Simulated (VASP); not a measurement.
# MgSe (F-43m) in VASP: a series of runs

The runs below take MgSe through single point, with r2SCAN, PBE.

Program: VASP 6.6.1. These are calculated values, not measurements. Logs are shortened: lines on timing, memory, paths and dates and some standing lists are left out, and cuts for length are marked.

### Step 1. The cell of the first run

Symmetry: F-43m, No. 216, cubic system. The conventional cell has a = 5.947 Å, b = 5.947 Å, c = 5.947 Å, α = 90.00°, β = 90.00°, γ = 90.00°. Within 3.4 Å of Mg (site symmetry -43m) lie 4 Se at 2.58 Å. Within 3.4 Å of Se (site symmetry -43m) lie 4 Mg at 2.58 Å.

### Step 2. Single point, r2SCAN

Input file POSCAR:

```
MgSe
1.0
    0.0000000000      2.9735406511      2.9735406511
    2.9735406511      0.0000000000      2.9735406511
    2.9735406511      2.9735406511      0.0000000000
Mg Se
1 1
Direct
    0.0000000000      0.0000000000      0.0000000000
    0.2500000000      0.2500000000      0.2500000000
```

Input file INCAR.step1:

```
SYSTEM = MgSe
PREC = Accurate ; ENCUT = 660
ISMEAR = 0 ; SIGMA = 0.01
LREAL = .FALSE. ; LASPH = .TRUE.
NELM = 120 ; NBANDS = 11
GGA = PE ; ALGO = Normal
EDIFF = 1E-5 ; LWAVE = .TRUE.
LCHARG = .FALSE. ; GGA_COMPAT = .FALSE.
```

Input file INCAR.step2:

```
SYSTEM = MgSe
PREC = Accurate ; ENCUT = 660
EDIFF = 1E-6 ; ISMEAR = 0
SIGMA = 0.01 ; LREAL = .FALSE.
LASPH = .TRUE. ; NELM = 120
ALGO = Normal ; ISIF = 2
LWAVE = .FALSE. ; LCHARG = .FALSE.
METAGGA = R2SCAN ; LMIXTAU = .TRUE.
NBANDS = 11 ; ISTART = 1
GGA_COMPAT = .FALSE.
```

Input file KPOINTS:

```
regular mesh
0
G
  6 6 6
  0 0 0
```

Potentials or basis: VASP PAW PBE potentials, release 64 (Mg, Se).

Run with:

```console
> cat potpaw_PBE.64/Mg/POTCAR potpaw_PBE.64/Se/POTCAR > POTCAR
> cp INCAR.step1 INCAR
> mpirun -np 1 vasp_std > vasp.out
> cp INCAR.step2 INCAR
> mpirun -np 1 vasp_std > vasp.out
```

OUTCAR:

```text
SYSTEM = MgSe
   PREC = Accurate
   ENCUT = 660
   EDIFF = 1E-6
   ISMEAR = 0
   LREAL = .FALSE.
   LASPH = .TRUE.
   NELM = 120
   ISIF = 2
   METAGGA = R2SCAN
   ISTART = 1

 ion  position               nearest neighbor table
   1  0.000  0.000  0.000-   2 2.58   2 2.58   2 2.58   2 2.58
   2  0.250  0.250  0.250-   1 2.58   1 2.58   1 2.58   1 2.58

  LATTYP: Found a face centered cubic cell.
 ALAT       =     5.9470813022

  Lattice vectors:

 A1 = (   0.0000000000,   2.9735406511,   2.9735406511)
 A2 = (   2.9735406511,   0.0000000000,   2.9735406511)
 A3 = (   2.9735406511,   2.9735406511,   0.0000000000)

Analysis of symmetry for initial positions (statically):
=====================================================================
 Subroutine PRICEL returns:
 Original cell was already a primitive cell.

 Routine SETGRP: Setting up the symmetry group for a
 face centered cubic supercell.

 Subroutine GETGRP returns: Found 24 space group operations
 (whereof 24 operations were pure point group operations)
 out of a pool of 48 trial point group operations.

The static configuration has the point symmetry T_d .

Analysis of symmetry for dynamics (positions and initial velocities):
=====================================================================
 Subroutine PRICEL returns:
 Original cell was already a primitive cell.

 Routine SETGRP: Setting up the symmetry group for a
 face centered cubic supercell.

 Subroutine GETGRP returns: Found 24 space group operations
 (whereof 24 operations were pure point group operations)
 out of a pool of 48 trial point group operations.

The dynamic configuration has the point symmetry T_d .

 Subroutine INISYM returns: Found 24 space group operations
 (whereof 24 operations are pure point group operations),
 and found     1 'primitive' translations

----------------------------------------------------------------------------------------

                                     Primitive cell

  volume of cell :      52.5838

  direct lattice vectors                    reciprocal lattice vectors
     0.000000000  2.973540651  2.973540651    -0.168149711  0.168149711  0.168149711
     2.973540651  0.000000000  2.973540651     0.168149711 -0.168149711  0.168149711
     2.973540651  2.973540651  0.000000000     0.168149711  0.168149711 -0.168149711

  length of vectors
     4.205221517  4.205221517  4.205221517     0.291243842  0.291243842  0.291243842

  position of ions in fractional coordinates (direct lattice)
     0.000000000  0.000000000  0.000000000
     0.250000000  0.250000000  0.250000000

  ion indices of the primitive-cell ions
   primitive index   ion index
                 1           1
                 2           2

----------------------------------------------------------------------------------------

 KPOINTS: regular mesh

Automatic generation of k-mesh.
 Grid dimensions read from file:
 generate k-points for:    6    6    6

 Generating k-lattice:

  Cartesian coordinates                     Fractional coordinates (reciprocal lattice)
    -0.028024952  0.028024952  0.028024952     0.166666667  0.000000000  0.000000000
     0.028024952 -0.028024952  0.028024952     0.000000000  0.166666667  0.000000000
     0.028024952  0.028024952 -0.028024952     0.000000000  0.000000000  0.166666667

  Length of vectors
     0.048540640  0.048540640  0.048540640

  Shift w.r.t. Gamma in fractional coordinates (k-lattice)
     0.000000000  0.000000000  0.000000000

 Subroutine IBZKPT returns following result:
 ===========================================

 Found     16 irreducible k-points:

 Following reciprocal coordinates:
            Coordinates               Weight
  0.000000  0.000000  0.000000      1.000000
  0.166667  0.000000  0.000000      8.000000
  0.333333  0.000000  0.000000      8.000000
  0.500000  0.000000  0.000000      4.000000
  0.166667  0.166667  0.000000      6.000000
  0.333333  0.166667  0.000000     24.000000
[... 8 lines left out ...]
 -0.333333  0.333333  0.166667     24.000000
 -0.333333  0.500000  0.166667     12.000000
   k-points           NKPTS =     16   k-points in BZ     NKDIM =     16   number of bands    NBANDS=     11
   number of dos      NEDOS =    301   number of ions     NIONS =      2
   total plane-waves  NPLWV =  46656
   dimension x,y,z NGX =    36 NGY =   36 NGZ =   36
   dimension x,y,z NGXF=    72 NGYF=   72 NGZF=   72
   ions per type =               1   1
   NGX,Y,Z   is equivalent  to a cutoff of  14.23, 14.23, 14.23 a.u.
   NGXF,Y,Z  is equivalent  to a cutoff of  28.46, 28.46, 28.46 a.u.
 SYSTEM =  MgSe
   PREC   = accura    normal or accurate (medium, high low for compatibility)
   ISTART =      1    job   : 0-new  1-cont  2-samecut
   ICHARG =      0    charge: 1-file 2-atom 10-const
   ISPIN  =      1    spin polarized calculation?
   LNONCOLLINEAR =      F non collinear calculations
   LSORBIT =      F    spin-orbit coupling
   LASPH  =      T    aspherical Exc in radial PAW
   ENCUT  =  660.0 eV  48.51 Ry    6.96 a.u.   8.81  8.81  8.81*2*pi/ulx,y,z
   NELM   =    120;   NELMIN=  2; NELMDL=  0     # of ELM steps
   EDIFF  = 0.1E-05   stopping-criterion for ELM
   LREAL  =      F    real-space projection
   EDIFFG = 0.1E-04   stopping-criterion for IOM
   NSW    =      0    number of steps for IOM
   IBRION =     -1    ionic relax: 0-MD 1-quasi-New 2-CG
   NFREE  =      0    steps in history (QN), initial steepest desc. (CG)
   ISIF   =      2    stress and relaxation
   ISYM   =      2    0-nonsym 1-usesym 2-fastsym
   POTIM  = 0.5000    time-step for ionic-motion
   TEBEG  =    0.0;   TEEND  =   0.0 temperature during run
   PSTRESS=    0.0 pullay stress
   NELECT =       8.0000    total number of electrons
   NUPDOWN=      -1.0000    fix difference up-down
   EMIN   =  10.00;   EMAX   =-10.00  energy-range for DOS
   EFERMI =   0.00;   METHOD = LEGACY
   ISMEAR =     0;   SIGMA  =   0.01  broadening in eV -4-tet -1-fermi 0-gaus
   EFERMI_NEDOS =   21; number of points for ismear=-14 and -15
   IALGO  =     38    algorithm
   IMIX   =      4    mixing-type and parameters
     AMIX     =   0.40;   BMIX     =  1.00
     AMIX_MAG =   1.60;   BMIX_MAG =  1.00
  volume/ion in A,a.u.               =      26.29       177.43
  Fermi-wavevector in a.u.,A,eV,Ry     =   0.873952  1.651530 10.392024  0.763792
  Thomas-Fermi vector in A             =   1.993415
   LORBIT       =      0    0 simple, 1 ext, 2 COOP (PROOUT), +10 PAW based schemes
   METAGGA = R2SCAN    functional components
   LHFCALC =     F    Hartree Fock is set to
   AEXX    =    0.0000 exact exchange contribution
   IVDW    =     0    specifies the selected vdW correction
   LEPSILON=     F    determine dielectric tensor
   LRPA    =     F    only Hartree local field effects (RPA)
 non-spin polarized calculation
 Gauss-broadening in eV      SIGMA  =   0.01
  energy-cutoff  :      660.00
  volume of cell :       52.58
 maximum number of plane-waves:      2085
   NGX = 17   NGY = 17   NGZ = 17

 number of electron       8.0000000 magnetization

 Free energy of the ion-electron system (eV)
  ---------------------------------------------------
  ext. energy  EPLUGINS =         0.00000000
  ---------------------------------------------------
  free energy    TOTEN  =       -21.39908258 eV

  energy without entropy =      -21.39908258  energy(sigma->0) =      -21.39908258

 E-fermi :   0.4562     XC(G=0):  -8.5361

 val. band max:        0.3582321593   @ k =   0.0000   0.0000   0.0000
 cond. band min:       3.6761945106   @ k =   0.0000   0.0000   0.0000
 fundamental gap:      3.3179623513
 Fermi energy:         0.4562352494

 k-point     1 :       0.0000    0.0000    0.0000
  band No.  band energies     occupation
      1     -11.6429      2.00000
      2       0.3582      2.00000
      3       0.3582      2.00000
      4       0.3582      2.00000
      5       3.6762      0.00000
      6       8.1242      0.00000
      7       8.1242      0.00000
      8       8.1242      0.00000
      9      11.2922      0.00000
     10      11.2922      0.00000
     11      12.9789      0.00000

 k-point     2 :       0.1667    0.0000    0.0000
  band No.  band energies     occupation
      1     -11.5122      2.00000
      2      -0.7751      2.00000
      3       0.2571      2.00000
      4       0.2571      2.00000
      5       4.7242      0.00000
      6       7.9411      0.00000
      7       8.3854      0.00000
      8       8.3854      0.00000
      9      10.5984      0.00000
     10      10.5984      0.00000
     11      12.5127      0.00000

 k-point     3 :       0.3333    0.0000    0.0000
  band No.  band energies     occupation
      1     -11.2249      2.00000
      2      -2.2487      2.00000
      3       0.0740      2.00000
      4       0.0740      2.00000
      5       5.3154      0.00000
      6       8.1541      0.00000
      7       8.1541      0.00000
      8       8.6991      0.00000
      9      11.5332      0.00000
     10      11.5332      0.00000
     11      11.8876      0.00000

 k-point     4 :       0.5000    0.0000    0.0000
  band No.  band energies     occupation
      1     -11.0649      2.00000
      2      -2.8485      2.00000
      3      -0.0095      2.00000
      4      -0.0095      2.00000
      5       5.2613      0.00000
      6       7.8802      0.00000
      7       7.8802      0.00000
      8       9.1563      0.00000
      9      12.8470      0.00000
     10      13.8545      0.00000
     11      13.8545      0.00000

 k-point     5 :       0.1667    0.1667    0.0000
  band No.  band energies     occupation
      1     -11.4688      2.00000
      2      -0.7521      2.00000
      3       0.0280      2.00000
      4       0.0280      2.00000
      5       5.1128      0.00000
      6       7.2146      0.00000
      7       8.9204      0.00000
      8       8.9204      0.00000
      9       9.1283      0.00000
     10      11.7587      0.00000
     11      14.5548      0.00000
[... 99 lines left out ...]
 k-point    13 :       0.5000    0.5000    0.0000
  band No.  band energies     occupation
      1     -10.8754      2.00000
      2      -2.5645      2.00000
      3      -0.7598      2.00000
      4      -0.7598      2.00000
      5       4.2425      0.00000
      6       5.8632      0.00000
      7      11.9958      0.00000
      8      12.5710      0.00000
      9      12.5710      0.00000
     10      14.6840      0.00000
     11      14.6840      0.00000

 k-point    14 :       0.5000    0.3333    0.1667
  band No.  band energies     occupation
      1     -11.0288      2.00000
      2      -2.1837      2.00000
      3      -1.0333      2.00000
      4      -0.3938      2.00000
      5       6.0721      0.00000
      6       7.2949      0.00000
      7       7.8167      0.00000
      8      10.2340      0.00000
      9      11.0555      0.00000
     10      13.5552      0.00000
     11      14.9233      0.00000

 k-point    15 :      -0.3333    0.3333    0.1667
  band No.  band energies     occupation
      1     -10.9204      2.00000
      2      -2.2916      2.00000
      3      -1.3866      2.00000
      4      -0.6026      2.00000
      5       6.1837      0.00000
      6       7.2736      0.00000
      7       8.8785      0.00000
      8       9.6817      0.00000
      9      11.2602      0.00000
     10      13.3701      0.00000
     11      14.7699      0.00000

 k-point    16 :      -0.3333    0.5000    0.1667
  band No.  band energies     occupation
      1     -10.8709      2.00000
      2      -2.2691      2.00000
      3      -1.2796      2.00000
      4      -0.9719      2.00000
      5       5.3886      0.00000
      6       7.1310      0.00000
      7       9.5444      0.00000
      8       9.9573      0.00000
      9      12.7600      0.00000
     10      14.2525      0.00000
     11      14.6307      0.00000

------------------------ aborting loop because EDIFF is reached ----------------------------------------

  FORCE on cell =-STRESS in cart. coord.  units (eV):
  Direction    XX          YY          ZZ          XY          YZ          ZX
  --------------------------------------------------------------------------------------
  -------------------------------------------------------------------------------------
  Total       -0.0689250     -0.0689250     -0.0689250      0.0000000      0.0000000      0.0000000
  in kB       -2.1000808     -2.1000808     -2.1000808      0.0000000      0.0000000      0.0000000
  external PRESSURE =      -2.1000808 kB  Pullay stress =       0.0000000 kB

 VOLUME and BASIS-vectors are now :
 -----------------------------------------------------------------------------
  energy-cutoff  :      660.00
  volume of cell :       52.58
      direct lattice vectors                 reciprocal lattice vectors
     0.000000000  2.973540651  2.973540651    -0.168149711  0.168149711  0.168149711
     2.973540651  0.000000000  2.973540651     0.168149711 -0.168149711  0.168149711
     2.973540651  2.973540651  0.000000000     0.168149711  0.168149711 -0.168149711

 POSITION                                       TOTAL-FORCE (eV/Angst)
 -----------------------------------------------------------------------------------
      0.00000      0.00000      0.00000        -0.000000     -0.000000      0.000000
      1.48677      1.48677      1.48677         0.000000      0.000000     -0.000000
 -----------------------------------------------------------------------------------
    total drift:                                0.000000      0.000000      0.000000

  FREE ENERGIE OF THE ION-ELECTRON SYSTEM (eV)
  ---------------------------------------------------
  free  energy   TOTEN  =       -21.3990825808 eV

  energy  without entropy=      -21.3990825808  energy(sigma->0) =      -21.39908258
```

Wall time 54 s (1 thread of AMD EPYC 9R45 (Zen 5), shared host); peak memory 0.19 GiB.

What came out:

```
Free energy            : -21.3991 eV
Pressure               : -0.2 GPa
Band gap on the k mesh : 3.32 eV, direct
```

Levels at points of the mesh, in eV from the valence-band top:
| k point | band 1 | band 2 | band 3 | band 4 | band 5 | band 6 | band 7 | band 8 |
| --- | --- | --- | --- | --- | --- | --- | --- | --- |
| (0.00, 0.00, 0.00) | -12.00 | 0.00 | 0.00 | 0.00 | 3.32 | 7.77 | 7.77 | 7.77 |
| (0.50, 0.00, 0.00) | -11.42 | -3.21 | -0.37 | -0.37 | 4.90 | 7.52 | 7.52 | 8.80 |
| (0.50, 0.50, 0.00) | -11.23 | -2.92 | -1.12 | -1.12 | 3.88 | 5.50 | 11.64 | 12.21 |

Caveat: the PAW data sets were made with another functional, which shifts forces and pressure a little. r2SCAN opens gaps a little over a GGA but as a rule still falls short of measured ones.

### Step 3. Single point, PBE

Input file INCAR:

```
SYSTEM = MgSe
  PREC = Accurate
  ENCUT = 600
  EDIFF = 1E-6
  ISMEAR = 0
  SIGMA = 0.01
  LREAL = .FALSE.
  LASPH = .TRUE.
  NELM = 120
  ALGO = Normal
  ISIF = 2
  LWAVE = .FALSE.
  LCHARG = .FALSE.
  GGA = PE
  NBANDS = 11
  GGA_COMPAT = .FALSE.
```

Input file KPOINTS:

```
Automatic mesh
0
G
  8 8 8
  0 0 0
```

POSCAR is that of step 2.

Potentials or basis: VASP PAW PBE potentials, release 64 (Mg, Se).

Run with:

```console
> cat potpaw_PBE.64/Mg/POTCAR potpaw_PBE.64/Se/POTCAR > POTCAR
> mpirun -np 1 vasp_std > vasp.out
```

Wall time 15 s (1 thread of AMD EPYC 9R45 (Zen 5), shared host); peak memory 0.18 GiB.

Results (log left out):

| Property | Result |
| --- | --- |
| Free energy | -7.5159 eV |
| Pressure | 1.1 GPa |
| Band gap on the k mesh | 2.64 eV, direct |

Levels at points of the mesh, in eV from the valence-band top:
```tsv
k point	band 1	band 2	band 3	band 4	band 5	band 6	band 7	band 8	band 9
(0.00, 0.00, 0.00)	-11.60	0.00	0.00	0.00	2.64	7.11	7.11	7.11	10.29
(0.50, 0.00, 0.00)	-11.04	-3.20	-0.37	-0.37	4.22	6.93	6.93	8.18	11.57
(0.50, 0.50, 0.00)	-10.86	-2.93	-1.11	-1.11	3.44	4.89	10.71	11.27	11.27
```

### Step 4. Single point, r2SCAN (volume changed by +3%)

Input file POSCAR:

```
MgSe
1.0
    0.0000000000      3.0029835625      3.0029835625
    3.0029835625      0.0000000000      3.0029835625
    3.0029835625      3.0029835625      0.0000000000
Mg Se
1 1
Direct
    0.0000000000      0.0000000000      0.0000000000
    0.2500000000      0.2500000000      0.2500000000
```

Input file INCAR.step1:

```
PREC = Accurate
ENCUT = 660
ISMEAR = 0
SIGMA = 0.01
LREAL = F
LASPH = T
NELM = 120
NBANDS = 11
GGA = PE
ALGO = Normal
EDIFF = 1E-5
LWAVE = T
LCHARG = F
GGA_COMPAT = F
```

Input file INCAR.step2:

```
PREC = Accurate
ENCUT = 660
EDIFF = 1E-6
ISMEAR = 0
SIGMA = 0.01
LREAL = F
LASPH = T
NELM = 120
ALGO = Normal
ISIF = 2
LWAVE = F
LCHARG = F
METAGGA = R2SCAN
LMIXTAU = T
NBANDS = 11
ISTART = 1
GGA_COMPAT = F
```

Input file KPOINTS:

```
Automatic mesh
0
Gamma
  6 6 6
```

Run with:

```console
> cat potpaw_PBE.64/Mg/POTCAR potpaw_PBE.64/Se/POTCAR > POTCAR
> cp INCAR.step1 INCAR
> mpirun -np 1 vasp_std > vasp.out
> cp INCAR.step2 INCAR
> mpirun -np 1 vasp_std > vasp.out
```

It took 53 s on 1 thread of AMD EPYC 9R45 (Zen 5), shared host; peak memory 0.19 GiB.

The run converged. Its results:

```yaml
Free_energy: -21.3902 eV
Pressure: -1.6 GPa
Band_gap_on_the_k_mesh: 3.18 eV, direct
```

Levels at points of the mesh, in eV from the valence-band top:
```csv
k point,band 1,band 2,band 3,band 4,band 5,band 6,band 7,band 8,band 9
"(0.00, 0.00, 0.00)",-11.91,0.00,0.00,0.00,3.18,7.69,7.69,7.69,10.86
"(0.50, 0.00, 0.00)",-11.37,-3.10,-0.36,-0.36,4.80,7.48,7.48,8.67,12.26
"(0.50, 0.50, 0.00)",-11.19,-2.84,-1.08,-1.08,3.91,5.46,11.35,11.99,11.99
```

Caveat: the PAW data sets were made with another functional, which shifts forces and pressure a little.

### Step 5. The runs side by side

| level | cell | k mesh | cutoff (eV) | gap on the mesh (eV) | pressure (GPa) |
| --- | --- | --- | --- | --- | --- |
| r2SCAN | a = 4.205 Å, angles 60.0°, 2 atoms | 6 × 6 × 6 | 660 | 3.32 | -0.2 |
| PBE | a = 4.205 Å, angles 60.0°, 2 atoms | 8 × 8 × 8 | 600 | 2.64 | 1.1 |
| r2SCAN | a = 4.247 Å, angles 60.0°, 2 atoms | 6 × 6 × 6 | 660 | 3.18 | -1.6 |

Alike in all rows: task single point; potentials or basis VASP PAW PBE potentials, release 64 (Mg, Se); no spin polarisation; smearing gaussian 0.01 eV.

Caveats: the PAW data sets were made with another functional, which shifts forces and pressure a little (some runs).

Absolute energies hang on the potentials; compare differences alone.
